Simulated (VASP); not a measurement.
# BP (R3m) in VASP: further runs, part 2 of 2

VASP 6.6.1.

### Step 3. Single point, PBE (epitaxial 111 strain -3.0%)

File INCAR:

```
ALGO = Normal ; EDIFF = 1E-6
ENCUT = 520 ; GGA = PE
ISIF = 2 ; ISMEAR = -1
LASPH = True ; LCHARG = False
LREAL = False ; LWAVE = False
NBANDS = 11 ; NELM = 100
PREC = Accurate ; SIGMA = 0.02
```

File KPOINTS:

```
k-points
0
Gamma
  10 10 10
```

File POSCAR:

```
BP
1.0
    0.0539243386      2.2541905375      2.2541905375
    2.2541905375      0.0539243386      2.2541905375
    2.2541905375      2.2541905375      0.0539243386
B P
1 1
Direct
    0.0010681758      0.0010681758      0.0010681758
    0.2489318242      0.2489318242      0.2489318242
```

Potentials or basis: VASP PAW PBE potentials, release 64 (B, P).

Launch:

```console
$ cat potpaw_PBE.64/B/POTCAR potpaw_PBE.64/P/POTCAR > POTCAR
$ mpirun -np 1 vasp_std > vasp.out
```

OUTCAR:

```text
EDIFF = 1E-6
   ENCUT = 520
   GGA = PE
   ISIF = 2
   ISMEAR = -1
   LASPH = True
   LREAL = False
   NELM = 100
   PREC = Accurate

 ion  position               nearest neighbor table
   1  0.001  0.001  0.001-   2 1.92   2 1.92   2 1.92   2 1.96
   2  0.249  0.249  0.249-   1 1.92   1 1.92   1 1.92   1 1.96

  LATTYP: Found a trigonal (rhomboedric) cell.
 ALAT       =     3.1883628703
 COS(alpha) =     0.5237719541

  Lattice vectors:

 A1 = (   0.0539243386,   2.2541905375,   2.2541905375)
 A2 = (   2.2541905375,   0.0539243386,   2.2541905375)
 A3 = (   2.2541905375,   2.2541905375,   0.0539243386)

Analysis of symmetry for initial positions (statically):
=====================================================================
 Subroutine PRICEL returns:
 Original cell was already a primitive cell.

 Routine SETGRP: Setting up the symmetry group for a
 trigonal (rhombohedral) supercell.

 Subroutine GETGRP returns: Found  6 space group operations
 (whereof  6 operations were pure point group operations)
 out of a pool of 12 trial point group operations.

The static configuration has the point symmetry C_3v.

Analysis of symmetry for dynamics (positions and initial velocities):
=====================================================================
 Subroutine PRICEL returns:
 Original cell was already a primitive cell.

 Routine SETGRP: Setting up the symmetry group for a
 trigonal (rhombohedral) supercell.

 Subroutine GETGRP returns: Found  6 space group operations
 (whereof  6 operations were pure point group operations)
 out of a pool of 12 trial point group operations.

The dynamic configuration has the point symmetry C_3v.

 Subroutine INISYM returns: Found  6 space group operations
 (whereof  6 operations are pure point group operations),
 and found     1 'primitive' translations

----------------------------------------------------------------------------------------
[... 118 lines left out ...]
   GGA     = PE    functional components
   LHFCALC =     F    Hartree Fock is set to
   AEXX    =    0.0000 exact exchange contribution
   IVDW    =     0    specifies the selected vdW correction
   LEPSILON=     F    determine dielectric tensor
   LRPA    =     F    only Hartree local field effects (RPA)
 non-spin polarized calculation
  energy-cutoff  :      520.00
  volume of cell :       22.09
 maximum number of plane-waves:       605
   NGX = 11   NGY = 11   NGZ = 11

 number of electron       8.0000000 magnetization

 Free energy of the ion-electron system (eV)
  ---------------------------------------------------
  ext. energy  EPLUGINS =         0.00000000
  ---------------------------------------------------
  free energy    TOTEN  =       -12.85855913 eV

  energy without entropy =      -12.85855913  energy(sigma->0) =      -12.85855913

 E-fermi :   8.6379     XC(G=0): -11.1513

 val. band max:        8.2387991885   @ k =   0.0000   0.0000   0.0000
 cond. band min:       9.1956128218   @ k =   0.5000   0.5000  -0.0000
 fundamental gap:      0.9568136333
 Fermi energy:         8.6379428122

 k-point     1 :       0.0000    0.0000    0.0000
  band No.  band energies     occupation
      1      -7.8620      2.00000
      2       7.8542      2.00000
      3       8.2388      2.00000
      4       8.2388      2.00000
      5      11.1319      0.00000
      6      11.8145      0.00000
      7      11.8145      0.00000
      8      16.4238      0.00000
      9      20.0489      0.00000
     10      20.4149      0.00000
     11      20.4149      0.00000
[... 309 lines left out ...]
 k-point    24 :       0.4000    0.3000    0.0000
  band No.  band energies     occupation
      1      -4.7656      2.00000
      2       1.8753      2.00000
      3       3.9765      2.00000
      4       4.2222      2.00000
      5       9.7648      0.00000
      6      11.8897      0.00000
      7      17.7820      0.00000
      8      18.1217      0.00000
      9      22.6897      0.00000
     10      23.7749      0.00000
     11      25.9005      0.00000

 [... further k-points ...]

------------------------ aborting loop because EDIFF is reached ----------------------------------------

  FORCE on cell =-STRESS in cart. coord.  units (eV):
  Direction    XX          YY          ZZ          XY          YZ          ZX
  --------------------------------------------------------------------------------------
  -------------------------------------------------------------------------------------
  Total        1.5656775      1.5656775      1.5656775     -0.6944556     -0.6944556     -0.6944556
  in kB      113.5737814    113.5737814    113.5737814    -50.3756060    -50.3756060    -50.3756060
  external PRESSURE =     113.5737814 kB  Pullay stress =       0.0000000 kB

 VOLUME and BASIS-vectors are now :
 -----------------------------------------------------------------------------
  energy-cutoff  :      520.00
  volume of cell :       22.09
      direct lattice vectors                 reciprocal lattice vectors
     0.053924339  2.254190537  2.254190537    -0.229931164  0.224559297  0.224559297
     2.254190537  0.053924339  2.254190537     0.224559297 -0.229931164  0.224559297
     2.254190537  2.254190537  0.053924339     0.224559297  0.224559297 -0.229931164

 POSITION                                       TOTAL-FORCE (eV/Angst)
 -----------------------------------------------------------------------------------
      0.00487      0.00487      0.00487         0.014854      0.014854      0.014854
      1.13570      1.13570      1.13570        -0.014854     -0.014854     -0.014854
 -----------------------------------------------------------------------------------
    total drift:                                0.000016      0.000016      0.000016

  FREE ENERGIE OF THE ION-ELECTRON SYSTEM (eV)
  ---------------------------------------------------
  free  energy   TOTEN  =       -12.8585591280 eV

  energy  without entropy=      -12.8585591279  energy(sigma->0) =      -12.85855913
```

stdout:

```text
POSCAR found type information on POSCAR B P
 POSCAR found :  2 types and       2 ions
 scaLAPACK will be used
 LDA part: xc-table for (Slater+PW92), standard interpolation
 POSCAR, INCAR and KPOINTS ok, starting setup
 FFT: planning ... GRIDC
 FFT: planning ... GRID_SOFT
 FFT: planning ... GRID
 WAVECAR not read
 entering main loop
```

Wall time 31 s (1 thread of Intel Xeon 8259CL, shared host); peak memory 0.15 GiB.

Results:

```yaml
Free_energy: -12.8586 eV
Pressure: 11.4 GPa
Largest_force: 0.026 eV/Å
Band_gap_on_the_k_mesh: 0.96 eV, indirect (least direct gap 2.89 eV)
```

Forces on the atoms (eV/Å):
```
B    0.015  0.015  0.015
P   -0.015 -0.015 -0.015
```

Caveat: the cell differs from its parent crystal (epitaxial 111 strain -3.0%).
